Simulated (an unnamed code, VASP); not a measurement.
# Ta2N in VASP and in the unnamed code

The input INCAR:

```
SYSTEM = Ta2N
PREC = Accurate ; ENCUT = 520
EDIFF = 1E-6 ; ISMEAR = 0
SIGMA = 0.15 ; LREAL = .FALSE.
LASPH = .TRUE. ; NELM = 60
ALGO = Normal ; ISIF = 2
LWAVE = .FALSE. ; LCHARG = .FALSE.
GGA = PS ; NBANDS = 50
```

File KPOINTS:

```
regular mesh
0
G
  12 12 8
  0 0 0
```

The input POSCAR:

```
Ta2N
1.0
    5.2640975754      0.0000000000      0.0000000000
   -2.6320487877      4.5588422283      0.0000000000
    0.0000000000      0.0000000000      5.0599804887
Ta N
6 3
Direct
    0.6668041018      0.6668041018      0.7527922856
    0.0000000000      0.3331958982      0.7527922856
    0.3331958982      0.0000000000      0.7527922856
    0.3331958982      0.3331958982      0.2472077144
    0.0000000000      0.6668041018      0.2472077144
    0.6668041018      0.0000000000      0.2472077144
    0.6666666667      0.3333333333      0.5000000000
    0.3333333333      0.6666666667      0.5000000000
    0.0000000000      0.0000000000      0.0000000000
```

Input for the unnamed code:

```yaml
crystal:
  lattice:
    - [5.2640975754, 0.0, 0.0]
    - [-2.6320487877, 4.5588422283, 0.0]
    - [0.0, 0.0, 5.0599804887]
  atoms:
    - { symbol: Ta, position: [0.6668041018, 0.6668041018, 0.7527922856] }
    - { symbol: Ta, position: [0.0, 0.3331958982, 0.7527922856] }
    - { symbol: Ta, position: [0.3331958982, 0.0, 0.7527922856] }
    - { symbol: Ta, position: [0.3331958982, 0.3331958982, 0.2472077144] }
    - { symbol: Ta, position: [0.0, 0.6668041018, 0.2472077144] }
    - { symbol: Ta, position: [0.6668041018, 0.0, 0.2472077144] }
    - { symbol: "N", position: [0.6666666667, 0.3333333333, 0.5] }
    - { symbol: "N", position: [0.3333333333, 0.6666666667, 0.5] }
    - { symbol: "N", position: [0.0, 0.0, 0.0] }
basis:
  ecutwfc: 420
kpoints:
  mp_grid: { grid: [12, 12, 8] }
hamiltonian:
  xc: pbesol
scf:
  occupations: { method: gaussian, width: 0.15 }
output:
  forces: true
  stress: true
  eigenvalues: true
```

Change from the starting cell: strain +0.000 along x and y, +0.030 along z, atoms carried along.

Alike in both runs: task single point; functional PBEsol; k mesh 12 × 12 × 8; occupations gaussian, width 0.15 eV; no spin polarisation.

```csv
,VASP,unnamed code
version,VASP 6.6.1,unnamed code
potentials or method,"VASP PAW PBE potentials, release 64 (Ta_pv, N)","scalar-relativistic, plane waves, PAW"
plane-wave cutoff (eV),520,420
valence electrons in the cell,81,93
```

The unnamed code gave:

```
gap on the k mesh at the Fermi level (eV)                     : none
pressure (GPa)                                                : -8.5
traceless stress, the component that is largest in VASP (GPa) : -5.04
rms of the force components (eV/Å)                            : 0.023
```

Q: What did VASP give for the same quantities?

A: gap on the k mesh at the Fermi level (eV): none; pressure (GPa): -8.0; traceless stress, the component that is largest in VASP (GPa): -5.04; rms of the force components (eV/Å): 0.019.

VASP's potentials were made for PBE, not for PBEsol. Atom by atom the forces differ by 0.007 eV/Å (rms over components). A gap of «none» marks a metal or a gap that the smearing closes. VASP's potentials hold 81 valence electrons a cell and the unnamed code's 93, so a difference there can come from the potentials and not from the codes.

Spin-orbit coupling is off throughout.

Cost of the runs:

- unnamed code: 19 s of wall time on 2 threads of an AMD EPYC 7R32 (Zen 2), started by `dft run input.yaml --threads 2 --pin off --max-ram 5120MiB --backend cpu --events-out ev --progress --plain --runs-dir out`.

Each run was timed once on a shared host, so it is rough. A time includes anything else that the run computed. The unnamed code was a development build. These times show the scale of the cost.
